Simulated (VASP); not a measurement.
A run of VASP 6.6.1 is set up as follows.

INCAR

```
SYSTEM = Si6Ge
  ALGO = Normal
  EDIFF = 1E-6
  ENCUT = 500
  GGA = PE
  GGA_COMPAT = .False.
  ISIF = 2
  ISMEAR = 0
  LASPH = .True.
  LCHARG = .True.
  LELF = .True.
  LREAL = .False.
  LVHAR = .True.
  LWAVE = .False.
  NBANDS = 51
  NELM = 120
  PREC = Accurate
  SIGMA = 0.2
```

Contents of KPOINTS:

```
k-points
0
Gamma
  4 4 4
  0 0 0
```

Contents of POSCAR:

```
Si6Ge
1.0
   -5.8532920374      0.0007012518     -0.0220957778
    2.9516952525     -0.0052629944      6.0053090544
   -0.0007260001      7.7582103511     -0.0059326029
Si Ge
12 2
Direct
   -0.0014389967      0.4191869021      0.2507740854
   -0.0027176706      0.4174626378      0.7504064290
    0.3927988016      0.3717247582      0.2524264689
    0.3923142822      0.3716949763      0.7472225648
    0.5889754727      0.1055106934      0.2483351830
    0.5871427195      0.1054329947      0.7509908082
    0.0061607150      0.6283078729      0.5011728496
    0.0029015807      0.6257958636      0.0005712267
    0.5807552593      0.5913498920     -0.0001536597
    0.5800212125      0.5911415562      0.5002062008
    0.4470164101      0.8799226937     -0.0004269321
    0.4540516732      0.8872358399      0.4994665420
    0.9898398002      1.0106050927      0.3255084304
    0.9895492366      1.0093692188      0.6734998031
```

Potentials or basis: VASP PAW PBE potentials, release 64 (Si, Ge_d).

Run with:

```console
$ cat potpaw_PBE.64/Si/POTCAR potpaw_PBE.64/Ge_d/POTCAR > POTCAR
$ mpirun -np 1 vasp_std > vasp.out
```

(1) What does it give for the largest force?

(2) What does it give for the band gap on the k mesh?

(3) What does it give for the pressure?

Answers

(1) 0.032 eV/Å.

(2) zero (bands 38 and 39 overlap by 0.91 eV).

(3) 0.0 GPa.

The PBE single point behind this (14 atoms in its input) took 12 min (wall time) on one MPI rank of virtual AMD Turin. The host was shared, so the time is rough.
